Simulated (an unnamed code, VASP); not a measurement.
# Sc in VASP and in the unnamed code

File INCAR:

```
SYSTEM = Sc
PREC = Accurate
ENCUT = 600
EDIFF = 1E-6
ISMEAR = 0
SIGMA = 0.1
LREAL = .FALSE.
LASPH = .TRUE.
NELM = 80
ALGO = Normal
ISIF = 3
LWAVE = .FALSE.
LCHARG = .FALSE.
GGA = PE
IBRION = 2
NSW = 90
EDIFFG = -0.04
```

Contents of KPOINTS:

```
Automatic mesh
0
G
  6 6 4
  0 0 0
```

The input POSCAR:

```
Sc
1.0
    3.3131262509      0.0000000000      0.0000000000
   -1.6565631255      2.8692514992      0.0000000000
    0.0000000000      0.0000000000      5.1833340460
Sc
2
Direct
    0.3333333333      0.6666666667      0.2500000000
    0.6666666667      0.3333333333      0.7500000000
```

Input for the unnamed code:

```yaml
crystal:
  lattice:
    - [3.3131262509, 0.0, 0.0]
    - [-1.6565631255, 2.8692514992, 0.0]
    - [0.0, 0.0, 5.183334046]
  atoms:
    - { symbol: Sc, position: [0.3333333333, 0.6666666667, 0.25] }
    - { symbol: Sc, position: [0.6666666667, 0.3333333333, 0.75] }
basis:
  ecutwfc: 420
kpoints:
  mp_grid: { grid: [6, 6, 4] }
hamiltonian:
  xc: pbe
scf:
  occupations: { method: gaussian, width: 0.1 }
  lower_state_search: "off"
output:
  forces: true
  stress: true
  eigenvalues: true
relax:
  adjacent_minimum: "off"
  f_tol: 0.04
  max_steps: 70
  cell: { stress_tol: 0.4 }
```

Alike in both runs: task relaxation of cell and atoms; functional PBE; k mesh 6 × 6 × 4; occupations gaussian, width 0.1 eV; no spin polarisation.

|  | VASP | unnamed code |
| --- | --- | --- |
| version | VASP 6.6.1 | unnamed code |
| potentials or method | VASP PAW PBE potentials, release 64 (Sc_sv) | scalar-relativistic, plane waves, PAW |
| plane-wave cutoff (eV) | 600 | 420 |
| valence electrons in the cell | 22 | 22 |

```tsv
	VASP	unnamed code	unnamed code less VASP
gap on the k mesh at the Fermi level, each at its own relaxed structure (eV)	none	none	-
relaxed volume (Å³/atom)	24.58	24.56	-0.017
relaxed length of the cell vector where the two differ most in proportion (Å)	5.131	5.125	-0.0057
```

A gap of «none» marks a metal or a gap that the smearing closes.

The k mesh is coarse, so the values compare programs but aren't converged.
